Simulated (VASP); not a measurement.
Set up this calculation in VASP 6.6.1, as the native input.

* Task: single point
* Functional: LDA
* Potentials or basis: VASP PAW PBE potentials, release 64 (Yb, B)
* Cutoff: 600 eV
* k mesh: 7 × 7 × 6
* Occupations: fermi-dirac, width 0.2 eV
* Spin: no spin polarisation
* Dipole correction: no
* Further INCAR settings: ALGO = Normal; EDIFF = 1e-06; NBANDS = 22

The structure of YbB2 lies in POSCAR:

```
YbB2
1.0
    3.2503000000      0.0000000000      0.0000000000
   -1.6251500000      2.8148423700      0.0000000000
    0.0000000000      0.0000000000      3.7315000000
Yb B
1 2
Direct
    0.0000000000      0.0000000000      0.0000000000
    0.3333333300      0.6666666700      0.5000000000
    0.6666666700      0.3333333300      0.5000000000
```

The input as run:

INCAR

```
SYSTEM = YbB2
PREC = Accurate
ENCUT = 600
EDIFF = 1E-6
ISMEAR = -1
SIGMA = 0.2
LREAL = .False.
LASPH = .True.
NELM = 200
ALGO = Normal
ISIF = 2
LWAVE = .False.
LCHARG = .False.
GGA = CA
NBANDS = 22
GGA_COMPAT = .False.
LMAXMIX = 6
```

KPOINTS

```
Automatic mesh
0
Gamma
  7 7 6
  0 0 0
```

Potentials or basis: VASP PAW PBE potentials, release 64 (Yb, B).

Run with:

```sh
$ cat potpaw_PBE.64/Yb/POTCAR potpaw_PBE.64/B/POTCAR > POTCAR
$ mpirun -np 1 vasp_std > vasp.out
```

It gave:

```yaml
Pressure: -6.4 GPa
Band_gap_on_the_k_mesh: zero (bands 15 and 16 overlap by 1.38 eV)
```

Caveat: the stress differs along the axes, from -9 to -2 GPa; the PAW data sets were made with another functional, which shifts forces and pressure a little; spin-orbit coupling is left out, which moves the levels of the heavy elements.

Run time: 73 s on 1 thread of Intel(R) Xeon(R) Processor (Emerald Rapids), with other jobs on the host, peak memory 0.18 GiB.
